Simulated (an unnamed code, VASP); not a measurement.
# Si: VASP beside the unnamed code

Contents of INCAR:

```
SYSTEM = Si
ALGO     = Fast           ! electronic algorithm
EDIFF    = 1E-6           ! SCF threshold, eV
ENCUT    = 520            ! plane-wave cutoff, eV
ISIF     = 2              ! what is computed and relaxed
ISMEAR   = 0              ! smearing method
LASPH    = .TRUE.         ! aspherical terms in the spheres
LCHARG   = .TRUE.         ! write CHGCAR
LELF     = .TRUE.         ! ELF
LREAL    = .FALSE.        ! projectors in reciprocal space
LVHAR    = .TRUE.       
LWAVE    = .FALSE.        ! write WAVECAR
NBANDS   = 36             ! bands
NELM     = 80             ! most SCF steps
PREC     = Accurate       ! precision mode
SIGMA    = 0.03           ! smearing width, eV
```

Contents of KPOINTS:

```
k-points
0
G
  10 10 4
  0 0 0
```

File POSCAR:

```
Si
1.0
    2.9827060875     -6.4036330633      0.0000000000
    1.3865279083      5.8337329769      0.0000000000
    0.0000000000      0.0000000000     12.5702440454
Si
12
Direct
    0.7570666288      0.2429333712      0.9449750226
    0.2429333712      0.7570666288      0.0550249774
    0.7570666288      0.2429333712      0.5550249774
    0.2429333712      0.7570666288      0.4449750226
    0.4287015211      0.5712984789      0.1572276936
    0.5712984789      0.4287015211      0.8427723064
    0.4287015211      0.5712984789      0.3427723064
    0.5712984789      0.4287015211      0.6572276936
    0.9711041075      0.0288958925      0.9092746508
    0.0288958925      0.9711041075      0.0907253492
    0.9711041075      0.0288958925      0.5907253492
    0.0288958925      0.9711041075      0.4092746508
```

Input for the unnamed code:

```yaml
crystal:
  lattice:
    - [2.9827060875, -6.4036330633, 0.0]
    - [1.3865279083, 5.8337329769, 0.0]
    - [0.0, 0.0, 12.5702440454]
  atoms:
    - { symbol: Si, position: [0.7570666288, 0.2429333712, 0.9449750226] }
    - { symbol: Si, position: [0.2429333712, 0.7570666288, 0.0550249774] }
    - { symbol: Si, position: [0.7570666288, 0.2429333712, 0.5550249774] }
    - { symbol: Si, position: [0.2429333712, 0.7570666288, 0.4449750226] }
    - { symbol: Si, position: [0.4287015211, 0.5712984789, 0.1572276936] }
    - { symbol: Si, position: [0.5712984789, 0.4287015211, 0.8427723064] }
    - { symbol: Si, position: [0.4287015211, 0.5712984789, 0.3427723064] }
    - { symbol: Si, position: [0.5712984789, 0.4287015211, 0.6572276936] }
    - { symbol: Si, position: [0.9711041075, 0.0288958925, 0.9092746508] }
    - { symbol: Si, position: [0.0288958925, 0.9711041075, 0.0907253492] }
    - { symbol: Si, position: [0.9711041075, 0.0288958925, 0.5907253492] }
    - { symbol: Si, position: [0.0288958925, 0.9711041075, 0.4092746508] }
basis:
  ecutwfc: 420
kpoints:
  mp_grid: { grid: [10, 10, 4] }
hamiltonian:
  xc: lda
  pseudopotentials: { kind: paw, paw: { folder: soft_1 } }
scf:
  occupations: { method: gaussian, width: 0.03 }
output:
  forces: true
  stress: true
  eigenvalues: true
```

Change from the starting cell: engineering shear strain xy -0.3000, equal normal strain along x and y +0.1500.

Alike in both runs: task single point; functional LDA; k mesh 10 × 10 × 4; occupations gaussian, width 0.03 eV; no spin polarisation.

|  | VASP | unnamed code |
| --- | --- | --- |
| version | VASP 6.6.1 | unnamed code |
| potentials or method | VASP PAW LDA potentials, release 64 (Si) | scalar-relativistic, plane waves, PAW |
| plane-wave cutoff (eV) | 520 | 420 |
| valence electrons in the cell | 48 | 48 |

VASP gave:

- gap on the k mesh at the Fermi level (eV): none
- pressure (GPa): -10.5
- traceless stress, the component that is largest in VASP (GPa): 8.20
- rms of the force components (eV/Å): 0.279

**Question.** What did the unnamed code give for the same quantities?

**Answer.** gap on the k mesh at the Fermi level (eV): none; pressure (GPa): -10.5; traceless stress, the component that is largest in VASP (GPa): 8.18; rms of the force components (eV/Å): 0.279.

The unnamed code warns that its potentials were made for another functional, while VASP's fit it. LDA's correlation is that of Perdew and Zunger in VASP and of Perdew and Wang (1992) in the unnamed code. Atom by atom the forces differ by 0.003 eV/Å (rms over components). A gap of «none» marks a metal or a gap that the smearing closes.

Run times:

|  | VASP | unnamed code |
| --- | --- | --- |
| wall time | not given | 23 s |
| run on | 1 core | 4 threads |
| processor | virtual AMD Turin | Arm Neoverse V2 |
| launch command | `mpirun -np 1 vasp_std > vasp.out` | `dft run input.yaml --threads 4 --pin off --max-ram 8192MiB --backend cpu --events-out ev --progress --plain --runs-dir out` |

Each run was timed once on a host shared with other jobs, which can slow it. A run may also have computed things that aren't shown. The unnamed code was a development build. These times show the scale of the cost.
